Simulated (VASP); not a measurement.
# Be3S5 (F-43m) in VASP: single point with PBE

Aim: the single point of Be3S5 with PBE.

Program: VASP 6.6.1. These are calculated values, not measurements. Logs are shortened: lines on timing, memory, paths and dates and some standing lists are left out, and cuts for length are marked.

## Step 1: The cell of the first run

It takes space group F-43m (No. 216, cubic). The conventional cell has a = 9.115 Å, b = 9.115 Å, c = 9.115 Å, α = 90.00°, β = 90.00°, γ = 90.00°. Be (site symmetry -43m) has 4 S at 1.97 Å within 2.6 Å. Be (site symmetry -43m) has 16 S at 3.78 to 3.95 Å and 10 Be at 3.95 to 4.56 Å within 5.0 Å. Be (site symmetry -43m) has 4 S at 1.97 Å within 2.6 Å. Within 2.6 Å of S (site symmetry 3m) lie 2 Be at 1.97 Å. S (site symmetry -43m) has 12 S at 3.78 Å and 14 Be at 3.95 to 4.56 Å within 5.0 Å.

The cell was generated, and may not be a known phase.

## Step 2: Single point, PBE

File INCAR:

```
SYSTEM = Be3S5
PREC = Accurate ; ENCUT = 600
EDIFF = 1E-6 ; ISMEAR = 0
SIGMA = 0.2 ; LREAL = .FALSE.
LASPH = .TRUE. ; NELM = 120
ALGO = Normal ; ISIF = 2
LWAVE = .FALSE. ; LCHARG = .FALSE.
GGA = PE ; NBANDS = 28
GGA_COMPAT = .FALSE.
```

File KPOINTS:

```
regular mesh
0
G
  3 3 3
  0 0 0
```

File POSCAR:

```
Be3S5
1.0
    0.0000000000      4.5574777308      4.5574777308
    4.5574777308      0.0000000000      4.5574777308
    4.5574777308      4.5574777308      0.0000000000
Be S
3 5
Direct
    0.7500000000      0.7500000000      0.7500000000
    0.2500000000      0.2500000000      0.2500000000
    0.5000000000      0.5000000000      0.5000000000
    0.6249402865      0.6249402865      0.6249402865
    0.6249402865      0.6249402865      0.1251791406
    0.6249402865      0.1251791406      0.6249402865
    0.1251791406      0.6249402865      0.6249402865
    0.0000000000      0.0000000000      0.0000000000
```

Potentials or basis: VASP PAW PBE potentials, release 64 (Be, S).

Run with:

```bash
cat potpaw_PBE.64/Be/POTCAR potpaw_PBE.64/S/POTCAR > POTCAR
mpirun -np 1 vasp_std > vasp.out
```

OUTCAR:

```text
SYSTEM = Be3S5
   PREC = Accurate
   ENCUT = 600
   EDIFF = 1E-6
   ISMEAR = 0
   LREAL = .FALSE.
   LASPH = .TRUE.
   NELM = 120
   ISIF = 2
   GGA = PE

 ion  position               nearest neighbor table
   1  0.750  0.750  0.750-   4 1.97   6 1.97   7 1.97   5 1.97
   2  0.250  0.250  0.250-
   3  0.500  0.500  0.500-   5 1.97   6 1.97   7 1.97   4 1.97
   4  0.625  0.625  0.625-   3 1.97   1 1.97
   5  0.625  0.625  0.125-   3 1.97   1 1.97
   6  0.625  0.125  0.625-   3 1.97   1 1.97
   7  0.125  0.625  0.625-   3 1.97   1 1.97
   8  0.000  0.000  0.000-

  LATTYP: Found a face centered cubic cell.
 ALAT       =     9.1149554616

  Lattice vectors:

 A1 = (   0.0000000000,   4.5574777308,   4.5574777308)
 A2 = (   4.5574777308,   0.0000000000,   4.5574777308)
 A3 = (   4.5574777308,   4.5574777308,   0.0000000000)

Analysis of symmetry for initial positions (statically):
=====================================================================
 Subroutine PRICEL returns:
 Original cell was already a primitive cell.

 Routine SETGRP: Setting up the symmetry group for a
 face centered cubic supercell.

 Subroutine GETGRP returns: Found 24 space group operations
 (whereof 24 operations were pure point group operations)
 out of a pool of 48 trial point group operations.

The static configuration has the point symmetry T_d .

Analysis of symmetry for dynamics (positions and initial velocities):
=====================================================================
 Subroutine PRICEL returns:
 Original cell was already a primitive cell.

 Routine SETGRP: Setting up the symmetry group for a
 face centered cubic supercell.

 Subroutine GETGRP returns: Found 24 space group operations
 (whereof 24 operations were pure point group operations)
 out of a pool of 48 trial point group operations.

The dynamic configuration has the point symmetry T_d .

 Subroutine INISYM returns: Found 24 space group operations
 (whereof 24 operations are pure point group operations),
 and found     1 'primitive' translations

----------------------------------------------------------------------------------------

                                     Primitive cell

  volume of cell :     189.3231

  direct lattice vectors                    reciprocal lattice vectors
     0.000000000  4.557477731  4.557477731    -0.109709807  0.109709807  0.109709807
     4.557477731  0.000000000  4.557477731     0.109709807 -0.109709807  0.109709807
     4.557477731  4.557477731  0.000000000     0.109709807  0.109709807 -0.109709807

  length of vectors
     6.445246817  6.445246817  6.445246817     0.190022959  0.190022959  0.190022959

  position of ions in fractional coordinates (direct lattice)
     0.750000000  0.750000000  0.750000000
     0.250000000  0.250000000  0.250000000
     0.500000000  0.500000000  0.500000000
     0.624940286  0.624940286  0.624940286
     0.624940286  0.624940286  0.125179141
     0.624940286  0.125179141  0.624940286
     0.125179141  0.624940286  0.624940286
     0.000000000  0.000000000  0.000000000

  ion indices of the primitive-cell ions
   primitive index   ion index
                 1           1
                 2           2
                 3           3
                 4           4
                 5           5
                 6           6
                 7           7
                 8           8

----------------------------------------------------------------------------------------

 KPOINTS: regular mesh

Automatic generation of k-mesh.
 Grid dimensions read from file:
 generate k-points for:    3    3    3

 Generating k-lattice:

  Cartesian coordinates                     Fractional coordinates (reciprocal lattice)
    -0.036569936  0.036569936  0.036569936     0.333333333  0.000000000  0.000000000
     0.036569936 -0.036569936  0.036569936     0.000000000  0.333333333  0.000000000
     0.036569936  0.036569936 -0.036569936     0.000000000  0.000000000  0.333333333

  Length of vectors
     0.063340986  0.063340986  0.063340986

  Shift w.r.t. Gamma in fractional coordinates (k-lattice)
     0.000000000  0.000000000  0.000000000

 Subroutine IBZKPT returns following result:
 ===========================================

 Found      4 irreducible k-points:

 Following reciprocal coordinates:
            Coordinates               Weight
  0.000000  0.000000  0.000000      1.000000
  0.333333  0.000000  0.000000      8.000000
  0.333333  0.333333  0.000000      6.000000
 -0.333333  0.333333  0.000000     12.000000
   k-points           NKPTS =      4   k-points in BZ     NKDIM =      4   number of bands    NBANDS=     28
   number of dos      NEDOS =    301   number of ions     NIONS =      8
   total plane-waves  NPLWV = 157464
   dimension x,y,z NGX =    54 NGY =   54 NGZ =   54
   dimension x,y,z NGXF=   108 NGYF=  108 NGZF=  108
   ions per type =               3   5
   NGX,Y,Z   is equivalent  to a cutoff of  13.93, 13.93, 13.93 a.u.
   NGXF,Y,Z  is equivalent  to a cutoff of  27.86, 27.86, 27.86 a.u.
 SYSTEM =  Be3S5
   PREC   = accura    normal or accurate (medium, high low for compatibility)
   ISTART =      0    job   : 0-new  1-cont  2-samecut
   ICHARG =      2    charge: 1-file 2-atom 10-const
   ISPIN  =      1    spin polarized calculation?
   LNONCOLLINEAR =      F non collinear calculations
   LSORBIT =      F    spin-orbit coupling
   LASPH  =      T    aspherical Exc in radial PAW
   ENCUT  =  600.0 eV  44.10 Ry    6.64 a.u.  12.87 12.87 12.87*2*pi/ulx,y,z
   NELM   =    120;   NELMIN=  2; NELMDL= -5     # of ELM steps
   EDIFF  = 0.1E-05   stopping-criterion for ELM
   LREAL  =      F    real-space projection
   EDIFFG = 0.1E-04   stopping-criterion for IOM
   NSW    =      0    number of steps for IOM
   IBRION =     -1    ionic relax: 0-MD 1-quasi-New 2-CG
   NFREE  =      0    steps in history (QN), initial steepest desc. (CG)
   ISIF   =      2    stress and relaxation
   ISYM   =      2    0-nonsym 1-usesym 2-fastsym
   POTIM  = 0.5000    time-step for ionic-motion
   TEBEG  =    0.0;   TEEND  =   0.0 temperature during run
   PSTRESS=    0.0 pullay stress
   NELECT =      36.0000    total number of electrons
   NUPDOWN=      -1.0000    fix difference up-down
   EMIN   =  10.00;   EMAX   =-10.00  energy-range for DOS
   EFERMI =   0.00;   METHOD = LEGACY
   ISMEAR =     0;   SIGMA  =   0.20  broadening in eV -4-tet -1-fermi 0-gaus
   EFERMI_NEDOS =   21; number of points for ismear=-14 and -15
   IALGO  =     38    algorithm
   IMIX   =      4    mixing-type and parameters
     AMIX     =   0.40;   BMIX     =  1.00
     AMIX_MAG =   1.60;   BMIX_MAG =  1.00
  volume/ion in A,a.u.               =      23.67       159.70
  Fermi-wavevector in a.u.,A,eV,Ry     =   0.941401  1.778989 12.057959  0.886235
  Thomas-Fermi vector in A             =   2.068908
   LORBIT       =      0    0 simple, 1 ext, 2 COOP (PROOUT), +10 PAW based schemes
   GGA     = PE    functional components
   LHFCALC =     F    Hartree Fock is set to
   AEXX    =    0.0000 exact exchange contribution
   IVDW    =     0    specifies the selected vdW correction
   LEPSILON=     F    determine dielectric tensor
   LRPA    =     F    only Hartree local field effects (RPA)
 non-spin polarized calculation
 Gauss-broadening in eV      SIGMA  =   0.20
  energy-cutoff  :      600.00
  volume of cell :      189.32
 maximum number of plane-waves:      6334
 NGX is ok and might be reduce to    54

 number of electron      35.9999999 magnetization

 Free energy of the ion-electron system (eV)
  ---------------------------------------------------
  ext. energy  EPLUGINS =         0.00000000
  ---------------------------------------------------
  free energy    TOTEN  =       -24.75743862 eV

  energy without entropy =      -24.44290305  energy(sigma->0) =      -24.60017084

 E-fermi :   0.9409     XC(G=0):  -8.0910

 val. band max:        0.8141307855   @ k =   0.3333   0.0000   0.0000
 cond. band min:       0.9547197732   @ k =  -0.3333   0.3333   0.0000
 fundamental gap:      0.1405889878
 Fermi energy:         0.9408615918

 k-point     1 :       0.0000    0.0000    0.0000
  band No.  band energies     occupation
      1     -12.2869      2.00000
      2     -10.6188      2.00000
      3     -10.6188      2.00000
      4     -10.6188      2.00000
      5      -9.6558      2.00000
      6      -5.5416      2.00000
      7      -3.2725      2.00000
      8      -3.2725      2.00000
      9      -3.2725      2.00000
     10      -1.0482      2.00000
     11      -1.0482      2.00000
     12       0.0210      2.00000
     13       0.0210      2.00000
     14       0.0210      2.00000
     15       0.0811      2.00000
     16       0.8115      1.63982
     17       0.8115      1.63982
     18       0.8115      1.63982
     19       1.4030      0.00108
     20       1.4030      0.00108
     21       1.4030      0.00108
     22       4.1735      0.00000
     23       4.1735      0.00000
     24       4.1735      0.00000
     25       6.1216      0.00000
     26       6.1216      0.00000
     27       6.1216      0.00000
     28       6.2221      0.00000

 k-point     2 :       0.3333    0.0000    0.0000
  band No.  band energies     occupation
      1     -12.0611      2.00000
      2     -11.0213      2.00000
      3     -10.6307      2.00000
      4     -10.6307      2.00000
      5      -9.6721      2.00000
      6      -4.9756      2.00000
      7      -3.1020      2.00000
      8      -3.0117      2.00000
      9      -3.0117      2.00000
     10      -1.0982      2.00000
     11      -1.0690      2.00000
     12      -1.0690      2.00000
     13      -0.2423      2.00000
     14      -0.2423      2.00000
     15       0.0660      2.00000
     16       0.8141      1.62981
     17       0.8141      1.62981
     18       1.0187      0.58194
     19       1.0187      0.58194
     20       1.1244      0.19445
     21       1.4109      0.00089
     22       3.8584      0.00000
     23       4.3249      0.00000
     24       4.3249      0.00000
     25       6.1692      0.00000
     26       6.8992      0.00000
     27       6.8992      0.00000
     28       7.6939      0.00000

 k-point     3 :       0.3333    0.3333    0.0000
  band No.  band energies     occupation
      1     -11.9551      2.00000
      2     -11.1539      2.00000
      3     -10.6451      2.00000
      4     -10.6451      2.00000
      5      -9.6903      2.00000
      6      -4.6665      2.00000
      7      -3.5038      2.00000
      8      -2.7100      2.00000
      9      -2.7100      2.00000
     10      -1.5741      2.00000
     11      -0.7546      2.00000
     12      -0.7546      2.00000
     13      -0.7279      2.00000
     14      -0.5749      2.00000
     15       0.4688      1.99916
     16       0.6031      1.98308
     17       0.7871      1.72312
     18       0.7871      1.72312
     19       1.1304      0.18009
     20       1.1304      0.18009
     21       1.1731      0.10055
     22       4.0310      0.00000
     23       4.1931      0.00000
     24       4.1931      0.00000
     25       6.5160      0.00000
     26       7.0196      0.00000
     27       7.8411      0.00000
     28       7.8411      0.00000

 k-point     4 :      -0.3333    0.3333    0.0000
  band No.  band energies     occupation
      1     -11.7680      2.00000
      2     -11.3847      2.00000
      3     -10.6720      2.00000
      4     -10.6438      2.00000
      5      -9.6849      2.00000
      6      -4.3416      2.00000
      7      -3.5527      2.00000
      8      -2.6356      2.00000
      9      -2.5523      2.00000
     10      -1.7505      2.00000
     11      -1.3389      2.00000
     12      -0.8777      2.00000
     13      -0.3292      2.00000
     14       0.0653      2.00000
     15       0.0695      2.00000
     16       0.3157      1.99999
     17       0.6349      1.96948
     18       0.7965      1.69259
     19       0.9547      0.92194
     20       1.0743      0.34529
     21       1.1513      0.13666
     22       4.0845      0.00000
     23       4.2624      0.00000
     24       4.3798      0.00000
     25       6.8035      0.00000
     26       7.4725      0.00000
     27       7.9177      0.00000
     28       8.3921      0.00000

------------------------ aborting loop because EDIFF is reached ----------------------------------------

  FORCE on cell =-STRESS in cart. coord.  units (eV):
  Direction    XX          YY          ZZ          XY          YZ          ZX
  --------------------------------------------------------------------------------------
  -------------------------------------------------------------------------------------
  Total        0.0151352      0.0151352      0.0151352      0.0000000      0.0000000     -0.0000000
  in kB        0.1280840      0.1280840      0.1280840      0.0000000      0.0000000     -0.0000000
  external PRESSURE =       0.1280840 kB  Pullay stress =       0.0000000 kB

 VOLUME and BASIS-vectors are now :
 -----------------------------------------------------------------------------
  energy-cutoff  :      600.00
  volume of cell :      189.32
      direct lattice vectors                 reciprocal lattice vectors
     0.000000000  4.557477731  4.557477731    -0.109709807  0.109709807  0.109709807
     4.557477731  0.000000000  4.557477731     0.109709807 -0.109709807  0.109709807
     4.557477731  4.557477731  0.000000000     0.109709807  0.109709807 -0.109709807

 POSITION                                       TOTAL-FORCE (eV/Angst)
 -----------------------------------------------------------------------------------
      6.83622      6.83622      6.83622        -0.000000      0.000000     -0.000000
      2.27874      2.27874      2.27874        -0.000000     -0.000000     -0.000000
      4.55748      4.55748      4.55748        -0.000000     -0.000000     -0.000000
      5.69630      5.69630      5.69630        -0.003807     -0.003807     -0.003807
      3.41865      3.41865      5.69630         0.003807      0.003807     -0.003807
      3.41865      5.69630      3.41865         0.003807     -0.003807      0.003807
      5.69630      3.41865      3.41865        -0.003807      0.003807      0.003807
      0.00000      0.00000      0.00000        -0.000000      0.000000     -0.000000
 -----------------------------------------------------------------------------------
    total drift:                               -0.000001     -0.000001     -0.000001

  FREE ENERGIE OF THE ION-ELECTRON SYSTEM (eV)
  ---------------------------------------------------
  free  energy   TOTEN  =       -24.7574386242 eV

  energy  without entropy=      -24.4429030543  energy(sigma->0) =      -24.60017084
```

It took 56 s on 1 thread of Intel Xeon 8481C, shared host; peak memory 0.38 GiB.

What came out:

- Free energy: -24.7574 eV
- Pressure: 0.0 GPa
- Largest force: 0.007 eV/Å
- Band gap on the k mesh: zero (bands 18 and 19 overlap by 0.06 eV)

Forces in eV/Å, atoms in the order of the input:
```
Be   0.000  0.000  0.000
Be   0.000  0.000  0.000
Be   0.000  0.000  0.000
S   -0.004 -0.004 -0.004
S    0.004  0.004 -0.004
S    0.004 -0.004  0.004
S   -0.004  0.004  0.004
S    0.000  0.000  0.000
```

Caveat: the k points lie up to 0.40 Å⁻¹ apart; semilocal functionals underestimate gaps, and a narrow one can read as zero.

The gap in the log of VASP goes by the Fermi energy; the results here count the filled bands.